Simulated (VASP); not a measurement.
# BaZrO3 (Pm-3m) in VASP: single point with r2SCAN

Aim: the single point of BaZrO3 with r2SCAN.

All numbers are computed with VASP 6.6.1; they aren't measurements. Logs are shortened: lines on timing, memory, paths and dates and some standing lists are left out, and cuts for length are marked.

### 1 The cell of the first run

The structure is cubic, space group Pm-3m (No. 221). Conventional cell: a = 4.205 Å, b = 4.205 Å, c = 4.205 Å, α = 90.00°, β = 90.00°, γ = 90.00°. Ba (site symmetry m-3m) has 12 O at 2.97 Å and 8 Zr at 3.64 Å within 3.9 Å. Zr (site symmetry m-3m) has 6 O at 2.10 Å within 2.8 Å. O (site symmetry 4/mmm) has 2 Zr at 2.10 Å within 2.8 Å.

### 2 Single point, r2SCAN

The input, POSCAR:

```
BaZrO3
1.0
    4.2051759293      0.0000000000      0.0000000000
    0.0000000000      4.2051759293      0.0000000000
    0.0000000000      0.0000000000      4.2051759293
Ba Zr O
1 1 3
Direct
    0.0000000000      0.0000000000      0.0000000000
    0.5000000000      0.5000000000      0.5000000000
    0.0000000000      0.5000000000      0.5000000000
    0.5000000000      0.0000000000      0.5000000000
    0.5000000000      0.5000000000      0.0000000000
```

The input, INCAR.step1:

```
SYSTEM = BaZrO3
PREC = Accurate ; ENCUT = 660
ISMEAR = 0 ; SIGMA = 0.02
LREAL = .FALSE. ; LASPH = .TRUE.
NELM = 120 ; NBANDS = 28
GGA = PE ; ALGO = Normal
EDIFF = 1E-5 ; LWAVE = .TRUE.
LCHARG = .FALSE. ; GGA_COMPAT = .FALSE.
```

The input, INCAR.step2:

```
SYSTEM = BaZrO3
PREC = Accurate ; ENCUT = 660
EDIFF = 1E-6 ; ISMEAR = 0
SIGMA = 0.02 ; LREAL = .FALSE.
LASPH = .TRUE. ; NELM = 120
ALGO = Normal ; ISIF = 2
LWAVE = .FALSE. ; LCHARG = .FALSE.
METAGGA = R2SCAN ; LMIXTAU = .TRUE.
NBANDS = 28 ; ISTART = 1
GGA_COMPAT = .FALSE.
```

The input, KPOINTS:

```
regular mesh
0
G
  6 6 6
  0 0 0
```

Potentials or basis: VASP PAW PBE potentials, release 64 (Ba_sv, Zr_sv, O).

Started as:

```sh
$ cat potpaw_PBE.64/Ba_sv/POTCAR potpaw_PBE.64/Zr_sv/POTCAR potpaw_PBE.64/O/POTCAR > POTCAR
$ cp INCAR.step1 INCAR
$ mpirun -np 1 vasp_std > vasp.out
$ cp INCAR.step2 INCAR
$ mpirun -np 1 vasp_std > vasp.out
```

OUTCAR:

```text
SYSTEM = BaZrO3
   PREC = Accurate
   ENCUT = 660
   EDIFF = 1E-6
   ISMEAR = 0
   LREAL = .FALSE.
   LASPH = .TRUE.
   NELM = 120
   ISIF = 2
   METAGGA = R2SCAN
   ISTART = 1

 ion  position               nearest neighbor table
   1  0.000  0.000  0.000-   3 2.97   4 2.97   5 2.97   3 2.97   4 2.97   3 2.97   5 2.97   3 2.97
                             4 2.97   5 2.97   4 2.97   5 2.97   2 3.64   2 3.64   2 3.64   2 3.64
   2  0.500  0.500  0.500-   3 2.10   4 2.10   5 2.10   5 2.10   4 2.10   3 2.10   1 3.64   1 3.64
                             1 3.64   1 3.64   1 3.64   1 3.64   1 3.64   1 3.64
   3  0.000  0.500  0.500-   2 2.10   2 2.10   1 2.97   1 2.97   1 2.97   1 2.97
   4  0.500  0.000  0.500-   2 2.10   2 2.10   1 2.97   1 2.97   1 2.97   1 2.97
   5  0.500  0.500  0.000-   2 2.10   2 2.10   1 2.97   1 2.97   1 2.97   1 2.97

  LATTYP: Found a simple cubic cell.
 ALAT       =     4.2051759293

  Lattice vectors:

 A1 = (   4.2051759293,   0.0000000000,   0.0000000000)
 A2 = (   0.0000000000,   4.2051759293,   0.0000000000)
 A3 = (   0.0000000000,   0.0000000000,   4.2051759293)

Analysis of symmetry for initial positions (statically):
=====================================================================
 Subroutine PRICEL returns:
 Original cell was already a primitive cell.

 Routine SETGRP: Setting up the symmetry group for a
 simple cubic supercell.

 Subroutine GETGRP returns: Found 48 space group operations
 (whereof 48 operations were pure point group operations)
 out of a pool of 48 trial point group operations.

The static configuration has the point symmetry O_h .

Analysis of symmetry for dynamics (positions and initial velocities):
=====================================================================
 Subroutine PRICEL returns:
 Original cell was already a primitive cell.

 Routine SETGRP: Setting up the symmetry group for a
 simple cubic supercell.

 Subroutine GETGRP returns: Found 48 space group operations
 (whereof 48 operations were pure point group operations)
 out of a pool of 48 trial point group operations.

The dynamic configuration has the point symmetry O_h .

 Subroutine INISYM returns: Found 48 space group operations
 (whereof 48 operations are pure point group operations),
 and found     1 'primitive' translations

----------------------------------------------------------------------------------------

                                     Primitive cell

  volume of cell :      74.3622

  direct lattice vectors                    reciprocal lattice vectors
     4.205175929  0.000000000  0.000000000     0.237802179  0.000000000  0.000000000
     0.000000000  4.205175929  0.000000000     0.000000000  0.237802179  0.000000000
     0.000000000  0.000000000  4.205175929     0.000000000  0.000000000  0.237802179

  length of vectors
     4.205175929  4.205175929  4.205175929     0.237802179  0.237802179  0.237802179

  position of ions in fractional coordinates (direct lattice)
     0.000000000  0.000000000  0.000000000
     0.500000000  0.500000000  0.500000000
     0.000000000  0.500000000  0.500000000
     0.500000000  0.000000000  0.500000000
     0.500000000  0.500000000  0.000000000

  ion indices of the primitive-cell ions
   primitive index   ion index
                 1           1
                 2           2
                 3           3
                 4           4
                 5           5

----------------------------------------------------------------------------------------

 KPOINTS: regular mesh

Automatic generation of k-mesh.
 Grid dimensions read from file:
 generate k-points for:    6    6    6

 Generating k-lattice:

  Cartesian coordinates                     Fractional coordinates (reciprocal lattice)
     0.039633697  0.000000000  0.000000000     0.166666667  0.000000000  0.000000000
     0.000000000  0.039633697  0.000000000     0.000000000  0.166666667  0.000000000
     0.000000000  0.000000000  0.039633697     0.000000000  0.000000000  0.166666667

  Length of vectors
     0.039633697  0.039633697  0.039633697

  Shift w.r.t. Gamma in fractional coordinates (k-lattice)
     0.000000000  0.000000000  0.000000000

 Subroutine IBZKPT returns following result:
 ===========================================

 Found     20 irreducible k-points:

 Following reciprocal coordinates:
            Coordinates               Weight
  0.000000  0.000000  0.000000      1.000000
  0.166667  0.000000  0.000000      6.000000
  0.333333  0.000000  0.000000      6.000000
  0.500000  0.000000  0.000000      3.000000
  0.166667  0.166667  0.000000     12.000000
  0.333333  0.166667  0.000000     24.000000
[... 12 lines left out ...]
  0.500000  0.500000  0.333333      6.000000
  0.500000  0.500000  0.500000      1.000000
   k-points           NKPTS =     20   k-points in BZ     NKDIM =     20   number of bands    NBANDS=     28
   number of dos      NEDOS =    301   number of ions     NIONS =      5
   total plane-waves  NPLWV =  46656
   dimension x,y,z NGX =    36 NGY =   36 NGZ =   36
   dimension x,y,z NGXF=    72 NGYF=   72 NGZF=   72
   ions per type =               1   1   3
   NGX,Y,Z   is equivalent  to a cutoff of  14.23, 14.23, 14.23 a.u.
   NGXF,Y,Z  is equivalent  to a cutoff of  28.46, 28.46, 28.46 a.u.
 SYSTEM =  BaZrO3
   PREC   = accura    normal or accurate (medium, high low for compatibility)
   ISTART =      1    job   : 0-new  1-cont  2-samecut
   ICHARG =      0    charge: 1-file 2-atom 10-const
   ISPIN  =      1    spin polarized calculation?
   LNONCOLLINEAR =      F non collinear calculations
   LSORBIT =      F    spin-orbit coupling
   LASPH  =      T    aspherical Exc in radial PAW
   ENCUT  =  660.0 eV  48.51 Ry    6.96 a.u.   8.81  8.81  8.81*2*pi/ulx,y,z
   NELM   =    120;   NELMIN=  2; NELMDL=  0     # of ELM steps
   EDIFF  = 0.1E-05   stopping-criterion for ELM
   LREAL  =      F    real-space projection
   EDIFFG = 0.1E-04   stopping-criterion for IOM
   NSW    =      0    number of steps for IOM
   IBRION =     -1    ionic relax: 0-MD 1-quasi-New 2-CG
   NFREE  =      0    steps in history (QN), initial steepest desc. (CG)
   ISIF   =      2    stress and relaxation
   ISYM   =      2    0-nonsym 1-usesym 2-fastsym
   POTIM  = 0.5000    time-step for ionic-motion
   TEBEG  =    0.0;   TEEND  =   0.0 temperature during run
   PSTRESS=    0.0 pullay stress
   NELECT =      40.0000    total number of electrons
   NUPDOWN=      -1.0000    fix difference up-down
   EMIN   =  10.00;   EMAX   =-10.00  energy-range for DOS
   EFERMI =   0.00;   METHOD = LEGACY
   ISMEAR =     0;   SIGMA  =   0.02  broadening in eV -4-tet -1-fermi 0-gaus
   EFERMI_NEDOS =   21; number of points for ismear=-14 and -15
   IALGO  =     38    algorithm
   IMIX   =      4    mixing-type and parameters
     AMIX     =   0.40;   BMIX     =  1.00
     AMIX_MAG =   1.60;   BMIX_MAG =  1.00
  volume/ion in A,a.u.               =      14.87       100.36
  Fermi-wavevector in a.u.,A,eV,Ry     =   1.331406  2.515993 24.118274  1.772643
  Thomas-Fermi vector in A             =   2.460420
   LORBIT       =      0    0 simple, 1 ext, 2 COOP (PROOUT), +10 PAW based schemes
   METAGGA = R2SCAN    functional components
   LHFCALC =     F    Hartree Fock is set to
   AEXX    =    0.0000 exact exchange contribution
   IVDW    =     0    specifies the selected vdW correction
   LEPSILON=     F    determine dielectric tensor
   LRPA    =     F    only Hartree local field effects (RPA)
 non-spin polarized calculation
 Gauss-broadening in eV      SIGMA  =   0.02
  energy-cutoff  :      660.00
  volume of cell :       74.36
 maximum number of plane-waves:      2897
 NGX is ok and might be reduce to    36
   NGX = 17   NGY = 17   NGZ = 17

 number of electron      40.0000015 magnetization

 Free energy of the ion-electron system (eV)
  ---------------------------------------------------
  ext. energy  EPLUGINS =         0.00000000
  ---------------------------------------------------
  free energy    TOTEN  =       -85.12026901 eV

  energy without entropy =      -85.12026901  energy(sigma->0) =      -85.12026901

 E-fermi :   3.5570     XC(G=0): -11.3354

 val. band max:        3.4116652108   @ k =   0.5000   0.5000   0.5000
 cond. band min:       7.0933849346   @ k =   0.0000   0.0000   0.0000
 fundamental gap:      3.6817197238
 Fermi energy:         3.5569791331

 k-point     1 :       0.0000    0.0000    0.0000
  band No.  band energies     occupation
      1     -45.1623      2.00000
      2     -22.6143      2.00000
      3     -22.5917      2.00000
      4     -22.5917      2.00000
      5     -22.5917      2.00000
      6     -13.9122      2.00000
[... 20 lines left out ...]
     27      11.2826      0.00000
     28      11.2826      0.00000

 k-point     2 :       0.1667    0.0000    0.0000
  band No.  band energies     occupation
      1     -45.1614      2.00000
      2     -22.7514      2.00000
      3     -22.5900      2.00000
      4     -22.5900      2.00000
      5     -22.5096      2.00000
      6     -13.9160      2.00000
[... 20 lines left out ...]
     27      11.2840      0.00000
     28      12.1718      0.00000

 k-point     3 :       0.3333    0.0000    0.0000
  band No.  band energies     occupation
      1     -45.1596      2.00000
      2     -22.9103      2.00000
      3     -22.5867      2.00000
      4     -22.5867      2.00000
      5     -22.4543      2.00000
      6     -14.0120      2.00000
[... 20 lines left out ...]
     27      11.6095      0.00000
     28      11.9553      0.00000

 k-point     4 :       0.5000    0.0000    0.0000
  band No.  band energies     occupation
      1     -45.1587      2.00000
      2     -22.9798      2.00000
      3     -22.5850      2.00000
      4     -22.5850      2.00000
      5     -22.4339      2.00000
      6     -14.0664      2.00000
[... 20 lines left out ...]
     27      11.3269      0.00000
     28      12.5491      0.00000

 k-point     5 :       0.1667    0.1667    0.0000
  band No.  band energies     occupation
      1     -45.1605      2.00000
      2     -22.7709      2.00000
      3     -22.6613      2.00000
      4     -22.5884      2.00000
      5     -22.4746      2.00000
      6     -13.8660      2.00000
[... 20 lines left out ...]
     27      11.7525      0.00000
     28      12.1214      0.00000

 k-point     6 :       0.3333    0.1667    0.0000
  band No.  band energies     occupation
      1     -45.1587      2.00000
      2     -22.8886      2.00000
      3     -22.6685      2.00000
      4     -22.5851      2.00000
      5     -22.4550      2.00000
      6     -13.9042      2.00000
[... 339 lines left out ...]
      5     -22.4868      2.00000
      6     -13.1245      2.00000
[... 20 lines left out ...]
     27      12.2571      0.00000
     28      12.2571      0.00000

 k-point    18 :       0.5000    0.3333    0.3333
  band No.  band energies     occupation
      1     -45.1534      2.00000
      2     -22.8629      2.00000
      3     -22.7882      2.00000
      4     -22.7862      2.00000
      5     -22.4934      2.00000
      6     -13.0728      2.00000
[... 20 lines left out ...]
     27      12.2113      0.00000
     28      12.9019      0.00000

 k-point    19 :       0.5000    0.5000    0.3333
  band No.  band energies     occupation
      1     -45.1525      2.00000
      2     -22.8521      2.00000
      3     -22.8521      2.00000
      4     -22.7851      2.00000
      5     -22.4937      2.00000
      6     -12.9898      2.00000
[... 20 lines left out ...]
     27      12.4759      0.00000
     28      13.2152      0.00000

 k-point    20 :       0.5000    0.5000    0.5000
  band No.  band energies     occupation
      1     -45.1516      2.00000
      2     -22.8498      2.00000
      3     -22.8498      2.00000
      4     -22.8498      2.00000
      5     -22.4850      2.00000
      6     -12.7065      2.00000
[... 20 lines left out ...]
     27      13.0930      0.00000
     28      13.0930      0.00000

------------------------ aborting loop because EDIFF is reached ----------------------------------------

  FORCE on cell =-STRESS in cart. coord.  units (eV):
  Direction    XX          YY          ZZ          XY          YZ          ZX
  --------------------------------------------------------------------------------------
  -------------------------------------------------------------------------------------
  Total        0.3741043      0.3741043      0.3741043      0.0000000      0.0000000     -0.0000000
  in kB        8.0602929      8.0602929      8.0602929      0.0000000      0.0000000     -0.0000000
  external PRESSURE =       8.0602929 kB  Pullay stress =       0.0000000 kB

 VOLUME and BASIS-vectors are now :
 -----------------------------------------------------------------------------
  energy-cutoff  :      660.00
  volume of cell :       74.36
      direct lattice vectors                 reciprocal lattice vectors
     4.205175929  0.000000000  0.000000000     0.237802179  0.000000000  0.000000000
     0.000000000  4.205175929  0.000000000     0.000000000  0.237802179  0.000000000
     0.000000000  0.000000000  4.205175929     0.000000000  0.000000000  0.237802179

 POSITION                                       TOTAL-FORCE (eV/Angst)
 -----------------------------------------------------------------------------------
      0.00000      0.00000      0.00000         0.000000      0.000000      0.000000
      2.10259      2.10259      2.10259         0.000000      0.000000      0.000000
      0.00000      2.10259      2.10259         0.000000      0.000000      0.000000
      2.10259      0.00000      2.10259         0.000000      0.000000      0.000000
      2.10259      2.10259      0.00000         0.000000      0.000000      0.000000
 -----------------------------------------------------------------------------------
    total drift:                                0.000000      0.000000      0.000000

  FREE ENERGIE OF THE ION-ELECTRON SYSTEM (eV)
  ---------------------------------------------------
  free  energy   TOTEN  =       -85.1202690113 eV

  energy  without entropy=      -85.1202690113  energy(sigma->0) =      -85.12026901
```

Run time: 3.1 min. Hardware: 1 thread of Intel Xeon (Emerald Rapids), shared host; peak memory 0.25 GiB.

Results:

```yaml
Free_energy: -85.1203 eV
Pressure: 0.8 GPa
Band_gap_on_the_k_mesh: 3.68 eV (least direct gap 3.94 eV)
```

Levels at points of the mesh, in eV from the valence-band top:
| k point | band 16 | band 17 | band 18 | band 19 | band 20 | band 21 | band 22 | band 23 | band 24 | band 25 |
| --- | --- | --- | --- | --- | --- | --- | --- | --- | --- | --- |
| (0.00, 0.00, 0.00) | -1.00 | -1.00 | -0.26 | -0.26 | -0.26 | 3.68 | 3.68 | 3.68 | 5.16 | 5.16 |
| (0.50, 0.00, 0.00) | -1.71 | -1.71 | -1.66 | -0.50 | -0.50 | 4.11 | 6.16 | 6.16 | 6.93 | 7.25 |
| (0.50, 0.50, 0.00) | -2.36 | -0.94 | -0.94 | -0.85 | -0.07 | 6.13 | 6.13 | 6.93 | 7.08 | 8.22 |
| (0.50, 0.50, 0.50) | -2.55 | -2.55 | 0.00 | 0.00 | 0.00 | 6.59 | 6.59 | 6.59 | 7.46 | 7.46 |

Caveat: the PAW data sets were made with another functional, which shifts forces and pressure a little; spin-orbit coupling is left out, which moves the levels of the heavy elements. A k mesh can miss the band edges.
